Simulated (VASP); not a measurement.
# Al3GaN4 (P-43m) in VASP: notebook, part 2 of 2

VASP 6.6.1. Earlier steps stand in the parts before.

**3. Single point, r2SCAN**

POSCAR reads:

```
Al3GaN4
1.0
    4.2692001729      0.0000000000      0.0000000000
    0.0000000000      4.2692001729      0.0000000000
    0.0000000000      0.0000000000      4.2692001729
Al Ga N
3 1 4
Direct
    0.5000000000      0.5000000000      0.0000000000
    0.5000000000      0.0000000000      0.5000000000
    0.0000000000      0.5000000000      0.5000000000
    0.0000000000      0.0000000000      0.0000000000
    0.7443164443      0.7443164443      0.2556835557
    0.7443164443      0.2556835557      0.7443164443
    0.2556835557      0.7443164443      0.7443164443
    0.2556835557      0.2556835557      0.2556835557
```

INCAR.step1 reads:

```
SYSTEM = Al3GaN4
PREC = Accurate
ENCUT = 520
ISMEAR = 0
SIGMA = 0.02
LREAL = .FALSE.
LASPH = .TRUE.
NELM = 100
NBANDS = 31
GGA = PE
ALGO = Normal
EDIFF = 1E-4
LWAVE = .TRUE.
LCHARG = .FALSE.
```

INCAR.step2 reads:

```
SYSTEM = Al3GaN4
PREC = Accurate
ENCUT = 520
EDIFF = 1E-6
ISMEAR = 0
SIGMA = 0.02
LREAL = .FALSE.
LASPH = .TRUE.
NELM = 100
ALGO = Normal
ISIF = 2
LWAVE = .FALSE.
LCHARG = .TRUE.
METAGGA = R2SCAN
LMIXTAU = .TRUE.
LELF = .TRUE.
LVHAR = .TRUE.
NBANDS = 31
ISTART = 1
```

KPOINTS reads:

```
Automatic mesh
0
G
  6 6 6
  0 0 0
```

Potentials or basis: VASP PAW PBE potentials, release 64 (Al, Ga_d, N).

Command:

```console
> cat potpaw_PBE.64/Al/POTCAR potpaw_PBE.64/Ga_d/POTCAR potpaw_PBE.64/N/POTCAR > POTCAR
> cp INCAR.step1 INCAR
> mpirun -np 1 vasp_std > vasp.out
> cp INCAR.step2 INCAR
> mpirun -np 1 vasp_std > vasp.out
```

OUTCAR:

```text
SYSTEM = Al3GaN4
   PREC = Accurate
   ENCUT = 520
   EDIFF = 1E-6
   ISMEAR = 0
   LREAL = .FALSE.
   LASPH = .TRUE.
   NELM = 100
   ISIF = 2
   METAGGA = R2SCAN
   ISTART = 1

 ion  position               nearest neighbor table
   1  0.500  0.500  0.000-   5 1.84   6 1.84   7 1.84   8 1.84   3 3.02   4 3.02   2 3.02   2 3.02
                             3 3.02   2 3.02   4 3.02   2 3.02   3 3.02   4 3.02   3 3.02   4 3.02
   2  0.500  0.000  0.500-   5 1.84   6 1.84   7 1.84   8 1.84   3 3.02   4 3.02   1 3.02   1 3.02
                             4 3.02   1 3.02   3 3.02   1 3.02   3 3.02   4 3.02   4 3.02   3 3.02
   3  0.000  0.500  0.500-   5 1.84   6 1.84   7 1.84   8 1.84   2 3.02   4 3.02   1 3.02   1 3.02
                             4 3.02   2 3.02   4 3.02   4 3.02   1 3.02   2 3.02   1 3.02   2 3.02
   4  0.000  0.000  0.000-   5 1.89   6 1.89   7 1.89   8 1.89   2 3.02   3 3.02   1 3.02   2 3.02
                             3 3.02   1 3.02   3 3.02   3 3.02   1 3.02   2 3.02   2 3.02   1 3.02
   5  0.744  0.744  0.256-   1 1.84   2 1.84   3 1.84   4 1.89
   6  0.744  0.256  0.744-   1 1.84   2 1.84   3 1.84   4 1.89
   7  0.256  0.744  0.744-   1 1.84   2 1.84   3 1.84   4 1.89
   8  0.256  0.256  0.256-   1 1.84   2 1.84   3 1.84   4 1.89

  LATTYP: Found a simple cubic cell.
 ALAT       =     4.2692001729

  Lattice vectors:
[... 199 lines left out ...]
      4      -7.8773      2.00000
      5      -6.4773      2.00000
      6      -6.4773      2.00000
[... 669 lines left out ...]
     30      18.5020      0.00000
     31      18.5027      0.00000

------------------------ aborting loop because EDIFF is reached ----------------------------------------

  FORCE on cell =-STRESS in cart. coord.  units (eV):
  Direction    XX          YY          ZZ          XY          YZ          ZX
  --------------------------------------------------------------------------------------
  -------------------------------------------------------------------------------------
  Total       11.0650996     11.0650996     11.0650996      0.0000000      0.0000000     -0.0000000
  in kB      227.8381026    227.8381026    227.8381026      0.0000000      0.0000000     -0.0000000
  external PRESSURE =     227.8381026 kB  Pullay stress =       0.0000000 kB

 VOLUME and BASIS-vectors are now :
 -----------------------------------------------------------------------------
  energy-cutoff  :      520.00
  volume of cell :       77.81
      direct lattice vectors                 reciprocal lattice vectors
     4.269200173  0.000000000  0.000000000     0.234235913  0.000000000  0.000000000
     0.000000000  4.269200173  0.000000000     0.000000000  0.234235913  0.000000000
     0.000000000  0.000000000  4.269200173     0.000000000  0.000000000  0.234235913

 POSITION                                       TOTAL-FORCE (eV/Angst)
 -----------------------------------------------------------------------------------
      2.13460      2.13460      0.00000         0.000000     -0.000000     -0.000000
      2.13460      0.00000      2.13460         0.000000     -0.000000     -0.000000
      0.00000      2.13460      2.13460         0.000000     -0.000000     -0.000000
      0.00000      0.00000      0.00000         0.000000     -0.000000     -0.000000
      3.17764      3.17764      1.09156        -0.048376     -0.048376      0.048376
      3.17764      1.09156      3.17764        -0.048376      0.048376     -0.048376
      1.09156      3.17764      3.17764         0.048376     -0.048376     -0.048376
      1.09156      1.09156      1.09156         0.048376      0.048376      0.048376
 -----------------------------------------------------------------------------------
    total drift:                                0.000000      0.000000      0.000000

  FREE ENERGIE OF THE ION-ELECTRON SYSTEM (eV)
  ---------------------------------------------------
  free  energy   TOTEN  =       -78.9361503480 eV

  energy  without entropy=      -78.9361503480  energy(sigma->0) =      -78.93615035
```

OSZICAR.step1:

```text
N       E                     dE             d eps       ncg     rms          rms(c)
DAV:   1     0.318133036180E+03    0.31813E+03   -0.19689E+04  1385   0.173E+03
DAV:   2    -0.244841409141E+02   -0.34262E+03   -0.31637E+03  1485   0.442E+02
DAV:   3    -0.645982383091E+02   -0.40114E+02   -0.39626E+02  1411   0.125E+02
DAV:   4    -0.660468795208E+02   -0.14486E+01   -0.14436E+01  1666   0.263E+01
DAV:   5    -0.660788477547E+02   -0.31968E-01   -0.31960E-01  1506   0.365E+00    0.178E+01
DAV:   6    -0.558047949766E+02    0.10274E+02   -0.29276E+01  1910   0.594E+01    0.582E+00
DAV:   7    -0.559734859865E+02   -0.16869E+00   -0.37100E+00  1499   0.119E+01    0.424E+00
DAV:   8    -0.559644670266E+02    0.90190E-02   -0.47243E-01  1634   0.763E+00    0.962E-01
DAV:   9    -0.559350262469E+02    0.29441E-01   -0.10295E-01  1918   0.504E+00    0.466E-01
DAV:  10    -0.559342406573E+02    0.78559E-03   -0.14496E-02  1514   0.742E-01    0.151E-01
DAV:  11    -0.559345369582E+02   -0.29630E-03   -0.12330E-03  1856   0.456E-01    0.255E-02
DAV:  12    -0.559345355469E+02    0.14113E-05   -0.21811E-04  1081   0.196E-01
   1 F= -.55934536E+02 E0= -.55934536E+02  d E =-.538495E-27
```

It took 1.8 min on 1 thread of Intel Xeon Platinum 8259CL at 2.50GHz (Skylake/Cascade Lake), shared host; peak memory 0.21 GiB.

Results:

```
Free energy            : -78.9362 eV
Pressure               : 22.8 GPa
Largest force          : 0.084 eV/Å
Band gap on the k mesh : 4.08 eV
```

Forces in eV/Å, atoms in the order of the input:
```
Al   0.000  0.000  0.000
Al   0.000  0.000  0.000
Al   0.000  0.000  0.000
Ga   0.000  0.000  0.000
N   -0.048 -0.048  0.048
N   -0.048  0.048 -0.048
N    0.048 -0.048 -0.048
N    0.048  0.048  0.048
```

Caveat: the cell stands under pressure; the PAW data sets were made with another functional, which shifts forces and pressure a little. A k mesh can miss the band edges.
